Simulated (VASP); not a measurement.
# W2Se (P6/mmm) in VASP: relaxation of cell and atoms with PBE

Aim: the relaxation of cell and atoms of W2Se with PBE.

Everything below comes from runs of VASP 6.6.1. Logs are shortened: lines on timing, memory, paths and dates and some standing lists are left out, and cuts for length are marked.

**1. The cell of the first run**

Symmetry: P6/mmm, No. 191, hexagonal system. The conventional cell has a = 3.890 Å, b = 3.890 Å, c = 4.146 Å, α = 90.00°, β = 90.00°, γ = 120.00°. Within 3.1 Å of W (site symmetry -6m2) lie 3 W at 2.25 Å and 6 Se at 3.06 Å. Se (site symmetry 6/mmm) has 12 W at 3.06 Å and 8 Se at 3.89 to 4.15 Å within 4.2 Å.

The cell was generated, and may not be a known phase.

**2. Relaxation of cell and atoms, PBE**

File INCAR:

```
PREC = Accurate
ENCUT = 500
EDIFF = 1E-7
ISMEAR = 0
SIGMA = 0.2
LREAL = F
LASPH = T
NELM = 120
ALGO = Normal
ISIF = 3
LWAVE = F
LCHARG = F
GGA = PE
IBRION = 2
NSW = 36
EDIFFG = -0.08
GGA_COMPAT = F
NELMIN = 4
```

File KPOINTS:

```
Automatic mesh
0
Gamma
  6 6 5
```

File POSCAR:

```
W2Se
1.0
    3.8902172700      0.0000000000      0.0000000000
   -1.9451086300      3.3690269800      0.0000000000
    0.0000000000      0.0000000000      4.1460376000
W Se
2 1
Direct
    0.3333333300      0.6666666700      0.5000000000
    0.6666666700      0.3333333300      0.5000000000
    0.0000000000      0.0000000000      0.0000000000
```

Potentials or basis: VASP PAW PBE potentials, release 64 (W_sv, Se).

Command:

```console
> cat potpaw_PBE.64/W_sv/POTCAR potpaw_PBE.64/Se/POTCAR > POTCAR
> mpirun -np 1 vasp_std > vasp.out
```

OUTCAR:

```text
PREC = Accurate
   ENCUT = 500
   EDIFF = 1E-7
   ISMEAR = 0
   LREAL = F
   LASPH = T
   NELM = 120
   ISIF = 3
   GGA = PE
   IBRION = 2
   NSW = 36
   EDIFFG = -0.08
   NELMIN = 4

 ion  position               nearest neighbor table
   1  0.333  0.667  0.500-   2 2.25   2 2.25   2 2.25   3 3.06   3 3.06   3 3.06   3 3.06   3 3.06
                             3 3.06
   2  0.667  0.333  0.500-   1 2.25   1 2.25   1 2.25   3 3.06   3 3.06   3 3.06   3 3.06   3 3.06
                             3 3.06
   3  0.000  0.000  0.000-   1 3.06   2 3.06   1 3.06   2 3.06   1 3.06   1 3.06   2 3.06   2 3.06
                             2 3.06   2 3.06   1 3.06   1 3.06

  LATTYP: Found a hexagonal cell.
 ALAT       =     3.8902172700
 C/A-ratio  =     1.0657599081

  Lattice vectors:

 A1 = (   3.8902172700,   0.0000000000,   0.0000000000)
 A2 = (  -1.9451086300,   3.3690269800,   0.0000000000)
 A3 = (   0.0000000000,   0.0000000000,   4.1460376000)

Analysis of symmetry for initial positions (statically):
=====================================================================
 Subroutine PRICEL returns:
 Original cell was already a primitive cell.

 Routine SETGRP: Setting up the symmetry group for a
 hexagonal supercell.

 Subroutine GETGRP returns: Found 24 space group operations
 (whereof 24 operations were pure point group operations)
 out of a pool of 24 trial point group operations.

The static configuration has the point symmetry D_6h.

Analysis of symmetry for dynamics (positions and initial velocities):
=====================================================================
 Subroutine PRICEL returns:
 Original cell was already a primitive cell.

 Routine SETGRP: Setting up the symmetry group for a
 hexagonal supercell.

 Subroutine GETGRP returns: Found 24 space group operations
 (whereof 24 operations were pure point group operations)
 out of a pool of 24 trial point group operations.

The dynamic configuration has the point symmetry D_6h.

 Subroutine INISYM returns: Found 24 space group operations
 (whereof 24 operations are pure point group operations),
 and found     1 'primitive' translations

----------------------------------------------------------------------------------------

                                     Primitive cell

  volume of cell :      54.3390

  direct lattice vectors                    reciprocal lattice vectors
     3.890217270  0.000000000  0.000000000     0.257055051  0.148410803  0.000000000
    -1.945108630  3.369026980  0.000000000     0.000000000  0.296821606  0.000000000
     0.000000000  0.000000000  4.146037600     0.000000000  0.000000000  0.241194146

  length of vectors
     3.890217270  3.890217266  4.146037600     0.296821606  0.296821606  0.241194146

  position of ions in fractional coordinates (direct lattice)
     0.333333330  0.666666670  0.500000000
     0.666666670  0.333333330  0.500000000
     0.000000000  0.000000000  0.000000000

  ion indices of the primitive-cell ions
   primitive index   ion index
                 1           1
                 2           2
                 3           3

----------------------------------------------------------------------------------------

 KPOINTS: Automatic mesh

Automatic generation of k-mesh.
 Grid dimensions read from file:
 generate k-points for:    6    6    5

 Generating k-lattice:

  Cartesian coordinates                     Fractional coordinates (reciprocal lattice)
     0.042842509  0.024735134  0.000000000     0.166666667  0.000000000  0.000000000
     0.000000000  0.049470268  0.000000000     0.000000000  0.166666667  0.000000000
     0.000000000  0.000000000  0.048238829     0.000000000  0.000000000  0.200000000

  Length of vectors
     0.049470268  0.049470268  0.048238829

  Shift w.r.t. Gamma in fractional coordinates (k-lattice)
     0.000000000  0.000000000  0.000000000

 Subroutine IBZKPT returns following result:
 ===========================================

 Found     21 irreducible k-points:

 Following reciprocal coordinates:
            Coordinates               Weight
  0.000000  0.000000  0.000000      1.000000
  0.166667  0.000000  0.000000      6.000000
  0.333333 -0.000000  0.000000      6.000000
  0.500000  0.000000  0.000000      3.000000
  0.166667  0.166667  0.000000      6.000000
  0.333333  0.166667  0.000000     12.000000
[... 13 lines left out ...]
  0.333333  0.166667  0.400000     24.000000
  0.333333  0.333333  0.400000      4.000000
   k-points           NKPTS =     21   k-points in BZ     NKDIM =     21   number of bands    NBANDS=     21
   number of dos      NEDOS =    301   number of ions     NIONS =      3
   total plane-waves  NPLWV =  23520
   dimension x,y,z NGX =    28 NGY =   28 NGZ =   30
   dimension x,y,z NGXF=    56 NGYF=   56 NGZF=   60
   ions per type =               2   1
   NGX,Y,Z   is equivalent  to a cutoff of  11.97, 11.97, 12.03 a.u.
   NGXF,Y,Z  is equivalent  to a cutoff of  23.93, 23.93, 24.06 a.u.
 SYSTEM =  unknown system
   PREC   = accura    normal or accurate (medium, high low for compatibility)
   ISTART =      0    job   : 0-new  1-cont  2-samecut
   ICHARG =      2    charge: 1-file 2-atom 10-const
   ISPIN  =      1    spin polarized calculation?
   LNONCOLLINEAR =      F non collinear calculations
   LSORBIT =      F    spin-orbit coupling
   LASPH  =      T    aspherical Exc in radial PAW
   ENCUT  =  500.0 eV  36.75 Ry    6.06 a.u.   7.09  7.09  7.56*2*pi/ulx,y,z
   NELM   =    120;   NELMIN=  4; NELMDL= -5     # of ELM steps
   EDIFF  = 0.1E-06   stopping-criterion for ELM
   LREAL  =      F    real-space projection
   EDIFFG = -.8E-01   stopping-criterion for IOM
   NSW    =     36    number of steps for IOM
   IBRION =      2    ionic relax: 0-MD 1-quasi-New 2-CG
   NFREE  =      1    steps in history (QN), initial steepest desc. (CG)
   ISIF   =      3    stress and relaxation
   ISYM   =      2    0-nonsym 1-usesym 2-fastsym
   POTIM  = 0.5000    time-step for ionic-motion
   TEBEG  =    0.0;   TEEND  =   0.0 temperature during run
   PSTRESS=    0.0 pullay stress
   NELECT =      34.0000    total number of electrons
   NUPDOWN=      -1.0000    fix difference up-down
   EMIN   =  10.00;   EMAX   =-10.00  energy-range for DOS
   EFERMI =   0.00;   METHOD = LEGACY
   ISMEAR =     0;   SIGMA  =   0.20  broadening in eV -4-tet -1-fermi 0-gaus
   EFERMI_NEDOS =   21; number of points for ismear=-14 and -15
   IALGO  =     38    algorithm
   IMIX   =      4    mixing-type and parameters
     AMIX     =   0.40;   BMIX     =  1.00
     AMIX_MAG =   1.60;   BMIX_MAG =  1.00
  volume/ion in A,a.u.               =      18.11       122.23
  Fermi-wavevector in a.u.,A,eV,Ry     =   1.400223  2.646038 26.675924  1.960625
  Thomas-Fermi vector in A             =   2.523205
   LORBIT       =      0    0 simple, 1 ext, 2 COOP (PROOUT), +10 PAW based schemes
   GGA     = PE    functional components
   LHFCALC =     F    Hartree Fock is set to
   AEXX    =    0.0000 exact exchange contribution
   IVDW    =     0    specifies the selected vdW correction
   LEPSILON=     F    determine dielectric tensor
   LRPA    =     F    only Hartree local field effects (RPA)
 conjugate gradient relaxation of ions
 non-spin polarized calculation
 Gauss-broadening in eV      SIGMA  =   0.20
  energy-cutoff  :      500.00
  volume of cell :       54.34
 maximum number of plane-waves:      1413
   NGX = 15   NGY = 15   NGZ = 15

--------------------------------------- Ionic step        1  -------------------------------------------

 number of electron      34.0000008 magnetization

 Free energy of the ion-electron system (eV)
  ---------------------------------------------------
  ext. energy  EPLUGINS =         0.00000000
  ---------------------------------------------------
  free energy    TOTEN  =       -23.35268810 eV

  energy without entropy =      -23.32269612  energy(sigma->0) =      -23.33769211

------------------------ aborting loop because EDIFF is reached ----------------------------------------

  FORCE on cell =-STRESS in cart. coord.  units (eV):
  Direction    XX          YY          ZZ          XY          YZ          ZX
  --------------------------------------------------------------------------------------
  -------------------------------------------------------------------------------------
  Total       16.3793458     16.3793458      1.3353134      0.0000000     -0.0000000     -0.0000000
  in kB      482.9426396    482.9426391     39.3715226      0.0000007     -0.0000000     -0.0000000
  external PRESSURE =     335.0856004 kB  Pullay stress =       0.0000000 kB
[... 22 lines left out ...]
  energy  without entropy=      -23.3226961217  energy(sigma->0) =      -23.33769211

--------------------------------------- Ionic step        2  -------------------------------------------

 number of electron      33.9999997 magnetization

 E-fermi :   3.6713     XC(G=0):  -9.7715

 val. band max:        3.6627277835   @ k =   0.1667   0.0000   0.0000
 cond. band min:       3.6718977578   @ k =   0.3333   0.3333   0.2000
 fundamental gap:      0.0091699743
 Fermi energy:         3.6713495986

 k-point     1 :       0.0000    0.0000    0.0000
  band No.  band energies     occupation
      1     -70.6644      2.00000
      2     -70.6117      2.00000
      3     -35.0673      2.00000
      4     -34.9775      2.00000
      5     -34.7977      2.00000
      6     -34.7977      2.00000
[... 560 lines left out ...]
  FREE ENERGIE OF THE ION-ELECTRON SYSTEM (eV)
  ---------------------------------------------------
  free  energy   TOTEN  =       -24.6062916314 eV

  energy  without entropy=      -24.5469575637  energy(sigma->0) =      -24.57662460

[... ionic steps 4 to 10 ...]

--------------------------------------- Ionic step       11  -------------------------------------------

 number of electron      34.0000004 magnetization

------------------------ aborting loop because EDIFF is reached ----------------------------------------

  FORCE on cell =-STRESS in cart. coord.  units (eV):
  Direction    XX          YY          ZZ          XY          YZ          ZX
  --------------------------------------------------------------------------------------
  -------------------------------------------------------------------------------------
  Total        0.2417151      0.2417151      0.5469214      0.0000000      0.0000000     -0.0000000
  in kB        7.3957862      7.3957862     16.7342188      0.0000000      0.0000000     -0.0000000
  external PRESSURE =      10.5085971 kB  Pullay stress =       0.0000000 kB
[... 59 lines left out ...]
  energy  without entropy=      -26.0274436806  energy(sigma->0) =      -26.05395238

--------------------------------------- Ionic step       13  -------------------------------------------

 number of electron      34.0000004 magnetization

 Free energy of the ion-electron system (eV)
  ---------------------------------------------------
  ext. energy  EPLUGINS =         0.00000000
  ---------------------------------------------------
  free energy    TOTEN  =       -26.08079416 eV

  energy without entropy =      -26.02840680  energy(sigma->0) =      -26.05460048

 E-fermi :   9.4970     XC(G=0): -12.4343

 val. band max:        9.3444938512   @ k =   0.0000   0.0000   0.2000
 cond. band min:       9.5366470175   @ k =   0.3333  -0.0000   0.2000
 fundamental gap:      0.1921531663
 Fermi energy:         9.4969946268

 k-point     1 :       0.0000    0.0000    0.0000
  band No.  band energies     occupation
      1     -64.5777      2.00000
      2     -64.4426      2.00000
      3     -29.1369      2.00000
      4     -29.1369      2.00000
      5     -28.5891      2.00000
      6     -28.4118      2.00000
[... 523 lines left out ...]
  FREE ENERGIE OF THE ION-ELECTRON SYSTEM (eV)
  ---------------------------------------------------
  free  energy   TOTEN  =       -26.0807941596 eV

  energy  without entropy=      -26.0284068034  energy(sigma->0) =      -26.05460048

 reached required accuracy - stopping structural energy minimisation
```

Wall time 4.5 min (1 thread of Intel Xeon 8481C, shared host); peak memory 0.18 GiB.

Results:

* Free energy: -26.0808 eV
* Relaxed volume: 17.54 Å³/atom
* Relaxed cell: a = 4.583 Å, b = 4.583 Å, c = 2.892 Å, α = 90.00°, β = 90.00°, γ = 120.00°
* Space group after relaxing (to 0.1 Å): P6/mmm (No. 191)
* Energy gained by relaxing: 909.4 meV/atom
* Ionic steps: 13
* Pressure after relaxing: 0.3 GPa
* Band gap on the k mesh: zero (bands 17 and 18 overlap by 1.13 eV)

Stress tensor (GPa, compression positive):
```
0.38 0.00 0.00
0.00 0.38 0.00
0.00 0.00 0.06
```

The path:
| step | energy change (eV) | largest force (eV/Å) | pressure (GPa) | volume (Å³) |
| --- | --- | --- | --- | --- |
| 1 | 0.0000 | 0.0000 | 33.51 | 54.34 |
| 2 | 1.4606 | 0.0000 | -24.32 | 88.60 |
| 3 | -1.2536 | 0.0000 | -5.89 | 66.18 |
| 4 | -1.2653 | 0.0000 | -3.99 | 65.24 |
| 5 | -1.2661 | 0.0000 | -3.38 | 64.95 |
| 6 | -1.5641 | 0.0000 | -3.68 | 62.29 |
| 7 | -1.9708 | 0.0000 | -3.20 | 58.80 |
| 8 | -2.6438 | 0.0000 | 7.09 | 51.05 |
| 9 | -2.7073 | 0.0000 | -0.77 | 52.89 |
| 10 | -2.7268 | 0.0000 | 1.21 | 52.32 |
| 11 | -2.7268 | 0.0000 | 1.05 | 52.36 |
| 12 | -2.7278 | 0.0000 | -0.15 | 52.75 |
| 13 | -2.7281 | 0.0000 | 0.27 | 52.61 |

Final structure:
```
W Se
1.0
     4.58317    0.00000    0.00000
    -2.29158    3.96914    0.00000
     0.00000    0.00000    2.89210
W Se
2 1
Cartesian
  0.0000 2.6461 1.4461
  2.2916 1.3230 1.4461
  0.0000 0.0000 0.0000
```

Levels at points of the mesh, in eV from the Fermi level:
```
           k point  band 13  band 14  band 15  band 16  band 17  band 18  band 19  band 20  band 21
(0.00, 0.00, 0.00)    -2.76    -2.42    -1.31    -1.31     0.59     0.59     0.83     2.82     3.47
(0.50, 0.00, 0.00)    -2.84    -2.48    -2.10    -0.70     0.18     1.07     1.36     2.19     2.31
```

Caveat: a cell axis changed by over 15 % at a fixed basis, so the end point is rough; spin-orbit coupling is left out, which moves the levels of the heavy elements.

The gap in the log of VASP goes by the Fermi energy; the results here count the filled bands.